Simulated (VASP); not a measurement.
A run of VASP 6.6.1 is set up as follows.

File INCAR:

```
PREC     = Accurate       # precision mode
ENCUT    = 520            # plane-wave cutoff, eV
EDIFF    = 1E-7           # SCF threshold, eV
ISMEAR   = -1             # smearing method
SIGMA    = 0.1            # smearing width, eV
LREAL    = F              # projectors in reciprocal space
LASPH    = T              # aspherical terms in the spheres
NELM     = 150            # most SCF steps
ALGO     = Normal         # electronic algorithm
ISIF     = 2              # what is computed and relaxed
LWAVE    = F              # write WAVECAR
LCHARG   = T              # write CHGCAR
LMAXMIX  = 4              # l up to which the mixer works
LDAU     = T              # DFT+U
LDAUTYPE = 2            
LDAUL    = -1 -1 2        # shell
LDAUU    = 0 0 3          # U, eV
LDAUJ    = 0 0 0        
LDAUPRINT= 1            
GGA      = PE             # functional
LELF     = T              # ELF
LVHAR    = T            
NBANDS   = 62             # bands
NELECT   = 100.0
```

Contents of KPOINTS:

```
regular mesh
0
Gamma
  4 4 4
```

Contents of POSCAR:

```
MnZn2Cl2
1.0
    0.0000000000      0.0000000000      5.7876100000
    6.3427110000      0.0000000000      0.0000000000
    3.1713550000      6.0271060000     -2.8938050000
Cl Zn Mn
4 4 2
Direct
    0.8948000000      0.2984000000      0.7896000000
    0.1052000000      0.7016000000      0.2104000000
    0.6052000000      0.0880000000      0.2104000000
    0.3948000000      0.9120000000      0.7896000000
    0.1451000000      0.1845000000      0.2902000000
    0.8549000000      0.8155000000      0.7098000000
    0.3549000000      0.4747000000      0.7098000000
    0.6451000000      0.5253000000      0.2902000000
    0.2500000000      0.0000000000      0.0000000000
    0.7500000000      0.0000000000      0.0000000000
```

Potentials or basis: VASP PAW PBE potentials, release 64 (Cl, Zn, Mn_pv).

Launch:

```bash
$ cat potpaw_PBE.64/Cl/POTCAR potpaw_PBE.64/Zn/POTCAR potpaw_PBE.64/Mn_pv/POTCAR > POTCAR
$ mpirun -np 1 vasp_std > vasp.out
```

(1) What does it give for the largest force?

Results:

(1) 0.375 eV/Å.

Caveat: the cell carries a net charge on a neutralising background, which shifts energy and pressure; the run has no spin polarisation; U without spin polarisation on a metal has little footing.

Cost: the PBE+U single point behind this (10 atoms in its input) took 6 min on one MPI rank of Intel Xeon Platinum 8259CL (Skylake/Cascade Lake). The host was shared, so the time is rough.
